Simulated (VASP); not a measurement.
A run of VASP 6.6.1:

INCAR

```
SYSTEM = GaSb
PREC = Accurate ; ENCUT = 400
EDIFF = 1E-6 ; ISMEAR = 0
SIGMA = 0.05 ; LREAL = .FALSE.
LASPH = .TRUE. ; NELM = 120
ALGO = Normal ; ISIF = 2
LWAVE = .FALSE. ; LCHARG = .FALSE.
LDIPOL = .TRUE. ; IDIPOL = 3
DIPOL = 0.5 0.5 0.382 ; GGA = PE
IVDW = 12 ; NBANDS = 26
GGA_COMPAT = .FALSE. ; NELMDL = -8
```

KPOINTS

```
regular mesh
0
G
  6 6 1
  0 0 0
```

POSCAR

```
GaSb
1.0
    4.3491655765      0.0000000000      0.0000000000
   -2.1745827882      3.7664878745      0.0000000000
    0.0000000000      0.0000000000     18.9102903910
Ga Sb
2 2
Direct
    0.3333333333      0.6666666667      0.2752546411
    0.0000000000      1.0000000000      0.5251262771
    0.6666666667      0.3333333333      0.2379656741
    0.3333333333      0.6666666667      0.4878373100
```

Potentials or basis: VASP PAW PBE potentials, release 64 (Ga_d, Sb).

The run is started by

```console
$ cat potpaw_PBE.64/Ga_d/POTCAR potpaw_PBE.64/Sb/POTCAR > POTCAR
$ mpirun -np 1 vasp_std > vasp.out
```

Hardware: 1 thread of Intel(R) Xeon(R) Platinum 8259CL CPU @ 2.50GHz (Skylake/Cascade Lake), on a shared host.

Estimate the wall time of this run.

Run time: 69 s on 1 thread of Intel(R) Xeon(R) Platinum 8259CL CPU @ 2.50GHz (Skylake/Cascade Lake) (shared host), peak memory 0.3 GiB. Counts: scf iterations 24, k points 7.
